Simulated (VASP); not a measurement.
Wanted: the native input for a VASP 6.6.1 run.

- Task: single point
- Functional: PBE
- Potentials or basis: VASP PAW PBE potentials, release 64 (Rb_sv, O, Co)
- Cutoff: 520 eV
- k mesh: 5 × 5 × 5
- Occupations: fermi-dirac, width 0.01 eV
- Spin: no spin polarisation
- Dipole correction: no
- Further INCAR settings: ALGO = Normal; EDIFF = 1e-06; NBANDS = 28

The structure of Rb2CoO2 lies in POSCAR:

```
Rb2CoO2
1.0
    0.0000000000      4.2292600000      0.0000000000
    4.2292600000      0.0000000000      0.0000000000
    2.1146300000      2.1146300000     -6.6728100000
Rb O Co
2 2 1
Direct
    0.3451000000      0.3451000000      0.3098000000
    0.6549000000      0.6549000000      0.6902000000
    0.1273000000      0.1273000000      0.7454000000
    0.8727000000      0.8727000000      0.2546000000
    0.0000000000      0.0000000000      0.0000000000
```

These files were run (other wordings do the same):

INCAR

```
PREC     = Accurate       # precision mode
ENCUT    = 520            # plane-wave cutoff, eV
EDIFF    = 1E-6           # SCF threshold, eV
ISMEAR   = -1             # smearing method
SIGMA    = 0.01           # smearing width, eV
LREAL    = False          # projectors in reciprocal space
LASPH    = True           # aspherical terms in the spheres
NELM     = 100            # most SCF steps
ALGO     = Normal         # electronic algorithm
ISIF     = 2              # what is computed and relaxed
LWAVE    = False          # write WAVECAR
LCHARG   = False          # write CHGCAR
GGA      = PE             # functional
NBANDS   = 28             # bands
```

KPOINTS

```
regular mesh
0
Gamma
  5 5 5
```

Potentials or basis: VASP PAW PBE potentials, release 64 (Rb_sv, O, Co).

Launch:

```bash
$ cat potpaw_PBE.64/Rb_sv/POTCAR potpaw_PBE.64/O/POTCAR potpaw_PBE.64/Co/POTCAR > POTCAR
$ mpirun -np 1 vasp_std > vasp.out
```

It gave:

```json
{"Pressure": "-1.4 GPa", "Largest force": "0.719 eV/Å", "Band gap on the k mesh": "zero (an odd number of electrons rules out a gap without spin polarisation)"}
```

Caveat: an odd number of electrons without spin polarisation forces a metal; a magnetic or distorted state may lie lower; the run has no spin polarisation.

Run time: 54 s on 1 thread of AMD EPYC 7R13 Processor (Zen 3), on a shared host, peak memory 0.22 GiB.
